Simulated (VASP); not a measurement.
GaAs:

```
Ga As
1.0
     0.00000    2.83309    2.94698
     2.83309    0.00000    2.94698
     2.83309    2.83309    0.00000
Ga As
1 1
Direct
  0.00000 0.00000 0.00000
  0.25000 0.25000 0.25000
```

This cell differs from its parent crystal: uniaxial z strain +4.0%.

Base run:

```yaml
Program: VASP 6.6.1
Functional: PBE
Potentials_or_basis: VASP PAW PBE potentials, release 64 (Ga_d, As)
Cutoff: 500 eV
k_mesh: 8 × 8 × 8
Occupations: fermi-dirac, width 0.02 eV
Spin: no spin polarisation
```

Its results: band gap on the k mesh 0.09 eV; pressure 0.2 GPa.

Q: The run is repeated on the same cell with these changes: functional from PBE to r2SCAN; cutoff from 500 eV to 550 eV. What comes out?

A: Band gap on the k mesh 0.54 eV; pressure -2.5 GPa.

Caveats: semilocal functionals underestimate gaps, and a narrow one can read as zero; the PAW data sets were made with another functional, which shifts forces and pressure a little (at least some runs).

Wall times with 2 atoms in the input: PBE single point, 27 s; r2SCAN single point, 2.4 min. They ran on one MPI rank of AMD EPYC 7R13 (Zen 3). Launch command: `mpirun -np 1 vasp_std > vasp.out`. This isn't a like-for-like benchmark. The hosts were shared with other jobs.
